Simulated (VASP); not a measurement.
# Ni (Fm-3m) in VASP: single point with PBEsol

Aim: the single point of Ni with PBEsol.

Program: VASP 6.6.1. These are calculated values, not measurements. Logs are shortened: lines on timing, memory, paths and dates and some standing lists are left out, and cuts for length are marked.

## Step 1: The cell of the first run

Symmetry: Fm-3m, No. 225, cubic system. Conventional cell: a = 3.215 Å, b = 3.215 Å, c = 3.215 Å, α = 90.00°, β = 90.00°, γ = 90.00°. Ni (site symmetry m-3m) has 12 Ni at 2.27 Å within 3.0 Å.

## Step 2: Single point, PBEsol, collinear spin, ferromagnetic start (8.31 Å³/atom)

POSCAR reads:

```
Ni
1.0
    0.0000000000      1.6074853802      1.6074853802
    1.6074853802      0.0000000000      1.6074853802
    1.6074853802      1.6074853802      0.0000000000
Ni
1
Direct
    0.0000000000      0.0000000000      0.0000000000
```

INCAR.step1 reads:

```
PREC = Accurate
ENCUT = 520
EDIFF = 1E-6
ISMEAR = -1
SIGMA = 0.05
LREAL = F
LASPH = T
NELM = 150
ALGO = Normal
ISIF = 2
LWAVE = F
LCHARG = T
ISPIN = 2
MAGMOM = 1
LMAXMIX = 4
GGA = PS
NBANDS = 15
```

KPOINTS.step1 reads:

```
Automatic mesh
0
Gamma
  20 20 20
```

INCAR.step2 reads:

```
PREC = Accurate
ENCUT = 520
EDIFF = 1E-6
ISMEAR = -5
SIGMA = 0.05
LREAL = F
LASPH = T
NELM = 150
ALGO = Normal
ISIF = 2
LWAVE = F
LCHARG = F
ISPIN = 2
MAGMOM = 1
LORBIT = 11
LMAXMIX = 4
GGA = PS
NEDOS = 2001
ICHARG = 11
```

KPOINTS.step2 reads:

```
Automatic mesh
0
Gamma
  30 30 30
```

Potentials or basis: VASP PAW PBE potentials, release 64 (Ni).

On the command line:

```
> cat potpaw_PBE.64/Ni/POTCAR > POTCAR
> cp INCAR.step1 INCAR
> cp KPOINTS.step1 KPOINTS
> mpirun -np 1 vasp_std > vasp.out
> cp INCAR.step2 INCAR
> cp KPOINTS.step2 KPOINTS
> mpirun -np 1 vasp_std > vasp.out
```

OUTCAR:

```text
PREC = Accurate
   ENCUT = 520
   EDIFF = 1E-6
   ISMEAR = -5
   LREAL = F
   LASPH = T
   NELM = 150
   ISIF = 2
   ISPIN = 2
   LORBIT = 11
   GGA = PS
   ICHARG = 11

 ion  position               nearest neighbor table
   1  0.000  0.000  0.000-

  LATTYP: Found a face centered cubic cell.
 ALAT       =     3.2149707604

  Lattice vectors:

 A1 = (   0.0000000000,   1.6074853802,   1.6074853802)
 A2 = (   1.6074853802,   0.0000000000,   1.6074853802)
 A3 = (   1.6074853802,   1.6074853802,   0.0000000000)

Analysis of symmetry for initial positions (statically):
=====================================================================
 Subroutine PRICEL returns:
 Original cell was already a primitive cell.

 Routine SETGRP: Setting up the symmetry group for a
 face centered cubic supercell.

 Subroutine GETGRP returns: Found 48 space group operations
 (whereof 48 operations were pure point group operations)
 out of a pool of 48 trial point group operations.

The static configuration has the point symmetry O_h .

Analysis of symmetry for dynamics (positions and initial velocities):
=====================================================================
 Subroutine PRICEL returns:
 Original cell was already a primitive cell.

 Routine SETGRP: Setting up the symmetry group for a
 face centered cubic supercell.

 Subroutine GETGRP returns: Found 48 space group operations
 (whereof 48 operations were pure point group operations)
 out of a pool of 48 trial point group operations.

The dynamic configuration has the point symmetry O_h .

Analysis of structural, dynamic, and magnetic symmetry:
=====================================================================
 Subroutine PRICEL returns:
 Original cell was already a primitive cell.

 Routine SETGRP: Setting up the symmetry group for a
 face centered cubic supercell.

 Subroutine GETGRP returns: Found 48 space group operations
 (whereof 48 operations were pure point group operations)
 out of a pool of 48 trial point group operations.

The overall configuration has the point symmetry O_h .

 Subroutine INISYM returns: Found 48 space group operations
 (whereof 48 operations are pure point group operations),
 and found     1 'primitive' translations

----------------------------------------------------------------------------------------

                                     Primitive cell

  volume of cell :       8.3075

  direct lattice vectors                    reciprocal lattice vectors
     0.000000000  1.607485380  1.607485380    -0.311044820  0.311044820  0.311044820
     1.607485380  0.000000000  1.607485380     0.311044820 -0.311044820  0.311044820
     1.607485380  1.607485380  0.000000000     0.311044820  0.311044820 -0.311044820

  length of vectors
     2.273327626  2.273327626  2.273327626     0.538745431  0.538745431  0.538745431

  position of ions in fractional coordinates (direct lattice)
     0.000000000  0.000000000  0.000000000

  ion indices of the primitive-cell ions
   primitive index   ion index
                 1           1

----------------------------------------------------------------------------------------

 KPOINTS: Automatic mesh

Automatic generation of k-mesh.
 Grid dimensions read from file:
 generate k-points for:   30   30   30

 Generating k-lattice:

  Cartesian coordinates                     Fractional coordinates (reciprocal lattice)
    -0.010368161  0.010368161  0.010368161     0.033333333  0.000000000  0.000000000
     0.010368161 -0.010368161  0.010368161     0.000000000  0.033333333  0.000000000
     0.010368161  0.010368161 -0.010368161     0.000000000  0.000000000  0.033333333

  Length of vectors
     0.017958181  0.017958181  0.017958181

  Shift w.r.t. Gamma in fractional coordinates (k-lattice)
     0.000000000  0.000000000  0.000000000

 TETIRR: Found   3593 inequivalent tetrahedra from   162000

 Subroutine IBZKPT returns following result:
 ===========================================

 Found    752 irreducible k-points:

 Following reciprocal coordinates:
            Coordinates               Weight
  0.000000  0.000000  0.000000      1.000000
  0.033333  0.000000  0.000000      8.000000
  0.066667  0.000000  0.000000      8.000000
  0.100000  0.000000  0.000000      8.000000
  0.133333  0.000000  0.000000      8.000000
  0.166667  0.000000  0.000000      8.000000
[... 16 lines left out ...]
  0.233333  0.033333  0.000000     24.000000
  0.266667  0.033333  0.000000     24.000000
 [... further k-points ...]
   k-points           NKPTS =    752   k-points in BZ     NKDIM =    752   number of bands    NBANDS=     10
   number of dos      NEDOS =   2001   number of ions     NIONS =      1
   total plane-waves  NPLWV =   5832
   dimension x,y,z NGX =    18 NGY =   18 NGZ =   18
   dimension x,y,z NGXF=    36 NGYF=   36 NGZF=   36
   ions per type =               1
   NGX,Y,Z   is equivalent  to a cutoff of  13.16, 13.16, 13.16 a.u.
   NGXF,Y,Z  is equivalent  to a cutoff of  26.33, 26.33, 26.33 a.u.
 SYSTEM =  unknown system
   PREC   = accura    normal or accurate (medium, high low for compatibility)
   ISTART =      0    job   : 0-new  1-cont  2-samecut
   ICHARG =     11    charge: 1-file 2-atom 10-const
   ISPIN  =      2    spin polarized calculation?
   LNONCOLLINEAR =      F non collinear calculations
   LSORBIT =      F    spin-orbit coupling
   LASPH  =      T    aspherical Exc in radial PAW
   ENCUT  =  520.0 eV  38.22 Ry    6.18 a.u.   4.23  4.23  4.23*2*pi/ulx,y,z
   NELM   =    150;   NELMIN=  2; NELMDL=  0     # of ELM steps
   EDIFF  = 0.1E-05   stopping-criterion for ELM
   LREAL  =      F    real-space projection
   EDIFFG = 0.1E-04   stopping-criterion for IOM
   NSW    =      0    number of steps for IOM
   IBRION =     -1    ionic relax: 0-MD 1-quasi-New 2-CG
   NFREE  =      0    steps in history (QN), initial steepest desc. (CG)
   ISIF   =      2    stress and relaxation
   ISYM   =      2    0-nonsym 1-usesym 2-fastsym
   POTIM  = 0.5000    time-step for ionic-motion
   TEBEG  =    0.0;   TEEND  =   0.0 temperature during run
   PSTRESS=    0.0 pullay stress
   NELECT =      10.0000    total number of electrons
   NUPDOWN=      -1.0000    fix difference up-down
   EMIN   =  10.00;   EMAX   =-10.00  energy-range for DOS
   EFERMI =   0.00;   METHOD = LEGACY
   ISMEAR =    -5;   SIGMA  =   0.05  broadening in eV -4-tet -1-fermi 0-gaus
   EFERMI_NEDOS =   21; number of points for ismear=-14 and -15
   IALGO  =     38    algorithm
   IMIX   =      4    mixing-type and parameters
     AMIX     =   0.40;   BMIX     =  1.00
     AMIX_MAG =   1.60;   BMIX_MAG =  1.00
  volume/ion in A,a.u.               =       8.31        56.06
  Fermi-wavevector in a.u.,A,eV,Ry     =   1.741477  3.290915 41.262973  3.032743
  Thomas-Fermi vector in A             =   2.813927
   LORBIT       =     11    0 simple, 1 ext, 2 COOP (PROOUT), +10 PAW based schemes
   GGA     = PS    functional components
   LHFCALC =     F    Hartree Fock is set to
   AEXX    =    0.0000 exact exchange contribution
   IVDW    =     0    specifies the selected vdW correction
   LEPSILON=     F    determine dielectric tensor
   LRPA    =     F    only Hartree local field effects (RPA)
 spin polarized calculation
 Fermi weights with tetrahedron method with Bloechl corrections
  energy-cutoff  :      520.00
  volume of cell :        8.31
 maximum number of plane-waves:       238
 NGX is ok and might be reduce to    18

 number of electron       9.9999999 magnetization       0.5509895

 Free energy of the ion-electron system (eV)
  ---------------------------------------------------
  ext. energy  EPLUGINS =         0.00000000
  ---------------------------------------------------
  free energy    TOTEN  =        -5.68431524 eV

  energy without entropy =       -5.68431524  energy(sigma->0) =       -5.68431524

 E-fermi :  13.6118     XC(G=0): -15.1178

 val. band max:       13.6273058894   @ k =   0.4000   0.0667   0.0000
 cond. band min:      13.5443669617   @ k =   0.3667   0.3667   0.0000
 fundamental gap:     -0.0829389277
 Fermi energy:        13.6117755063

 spin component 1

 k-point     1 :       0.0000    0.0000    0.0000
  band No.  band energies     occupation
      1       2.4976      1.00000
      2      10.3730      1.00000
      3      10.3730      1.00000
      4      10.3730      1.00000
      5      12.0883      1.00000
      6      12.0883      1.00000
      7      39.5045      0.00000
      8      45.5513      0.00000
      9      45.5513      0.00000
     10      45.5513      0.00000

 k-point     2 :       0.0333    0.0000    0.0000
  band No.  band energies     occupation
      1       2.5513      1.00000
      2      10.3547      1.00000
      3      10.3879      1.00000
      4      10.3879      1.00000
      5      12.0811      1.00000
      6      12.0811      1.00000
      7      39.4474      0.00000
      8      44.7710      0.00000
      9      45.4863      0.00000
     10      45.4863      0.00000

 k-point     3 :       0.0667    0.0000    0.0000
  band No.  band energies     occupation
      1       2.7113      1.00000
      2      10.3015      1.00000
      3      10.4305      1.00000
      4      10.4305      1.00000
      5      12.0614      1.00000
      6      12.0614      1.00000
      7      39.2083      0.00000
      8      43.2990      0.00000
      9      45.3134      0.00000
     10      45.3134      0.00000
[... 248 lines left out ...]
 k-point    23 :       0.2333    0.0333    0.0000
  band No.  band energies     occupation
      1       4.7103      1.00000
      2       9.8470      1.00000
      3      10.7058      1.00000
      4      10.7199      1.00000
      5      11.9888      1.00000
      6      12.2208      1.00000
      7      32.5915      0.00000
      8      40.0534      0.00000
      9      42.8986      0.00000
     10      45.6799      0.00000

 k-point    24 :       0.2667    0.0333    0.0000
  band No.  band energies     occupation
      1       5.2838      1.00000
      2       9.8358      1.00000
      3      10.6810      1.00000
      4      10.7071      1.00000
      5      12.1174      1.00000
      6      12.3392      1.00000
      7      30.7627      0.00000
      8      39.6811      0.00000
      9      42.6571      0.00000
     10      45.5241      0.00000

 [... further k-points ...]

 spin component 2

 k-point     1 :       0.0000    0.0000    0.0000
  band No.  band energies     occupation
      1       2.5096      1.00000
      2      11.0094      1.00000
      3      11.0094      1.00000
      4      11.0094      1.00000
      5      12.6295      1.00000
      6      12.6295      1.00000
      7      39.4415      0.00000
      8      45.5475      0.00000
      9      45.5475      0.00000
     10      45.5475      0.00000

 k-point     2 :       0.0333    0.0000    0.0000
  band No.  band energies     occupation
      1       2.5633      1.00000
      2      10.9894      1.00000
      3      11.0246      1.00000
      4      11.0246      1.00000
      5      12.6219      1.00000
      6      12.6219      1.00000
      7      39.3911      0.00000
      8      44.7798      0.00000
      9      45.4892      0.00000
     10      45.4892      0.00000

 k-point     3 :       0.0667    0.0000    0.0000
  band No.  band energies     occupation
      1       2.7237      1.00000
      2      10.9317      1.00000
      3      11.0684      1.00000
      4      11.0684      1.00000
      5      12.6014      1.00000
      6      12.6014      1.00000
      7      39.1765      0.00000
      8      43.3113      0.00000
      9      45.3328      0.00000
     10      45.3328      0.00000
[... 248 lines left out ...]
 k-point    23 :       0.2333    0.0333    0.0000
  band No.  band energies     occupation
      1       4.7418      1.00000
      2      10.4080      1.00000
      3      11.3147      1.00000
      4      11.3328      1.00000
      5      12.5571      1.00000
      6      12.7958      1.00000
      7      32.7489      0.00000
      8      40.0194      0.00000
      9      43.0061      0.00000
     10      45.7567      0.00000

 k-point    24 :       0.2667    0.0333    0.0000
  band No.  band energies     occupation
      1       5.3347      1.00000
      2      10.3617      1.00000
      3      11.2713      1.00000
      4      11.3043      1.00000
      5      12.7059      1.00000
      6      12.9329      1.00000
      7      30.9445      0.00000
      8      39.6464      0.00000
      9      42.7710      0.00000
     10      45.6210      0.00000

 [... further k-points ...]

------------------------ aborting loop because EDIFF is reached ----------------------------------------

  FORCE on cell =-STRESS in cart. coord.  units (eV):
  Direction    XX          YY          ZZ          XY          YZ          ZX
  --------------------------------------------------------------------------------------
  -------------------------------------------------------------------------------------
  Total        4.4966754      4.4966754      4.4966754      0.0000000      0.0000000      0.0000000
  in kB      867.2234798    867.2234798    867.2234798      0.0000000      0.0000000      0.0000000
  external PRESSURE =     867.2234798 kB  Pullay stress =       0.0000000 kB

 VOLUME and BASIS-vectors are now :
 -----------------------------------------------------------------------------
  energy-cutoff  :      520.00
  volume of cell :        8.31
      direct lattice vectors                 reciprocal lattice vectors
     0.000000000  1.607485380  1.607485380    -0.311044820  0.311044820  0.311044820
     1.607485380  0.000000000  1.607485380     0.311044820 -0.311044820  0.311044820
     1.607485380  1.607485380  0.000000000     0.311044820  0.311044820 -0.311044820

 POSITION                                       TOTAL-FORCE (eV/Angst)
 -----------------------------------------------------------------------------------
      0.00000      0.00000      0.00000         0.000000      0.000000     -0.000000
 -----------------------------------------------------------------------------------
    total drift:                               -0.000000     -0.000000      0.000000

  FREE ENERGIE OF THE ION-ELECTRON SYSTEM (eV)
  ---------------------------------------------------
  free  energy   TOTEN  =        -5.6843152423 eV

  energy  without entropy=       -5.6843152423  energy(sigma->0) =       -5.68431524

 total charge

# of ion       s       p       d       tot
------------------------------------------
    1        0.640   0.801   8.512   9.953

 magnetization (x)

# of ion       s       p       d       tot
------------------------------------------
    1       -0.006  -0.024   0.567   0.537
```

Run time: 3.7 min. Hardware: 1 thread of Oxide Virtual Turin-like, shared host; peak memory 0.18 GiB.

What came out:

```yaml
Net_moment: 0.55 μB per cell
Site_moments: Ni +0.54 μB
Valence_electrons_inside_the_program's_atomic_spheres: Ni 9.95
```

Caveat: the PAW data sets were made with another functional, which shifts forces and pressure a little.
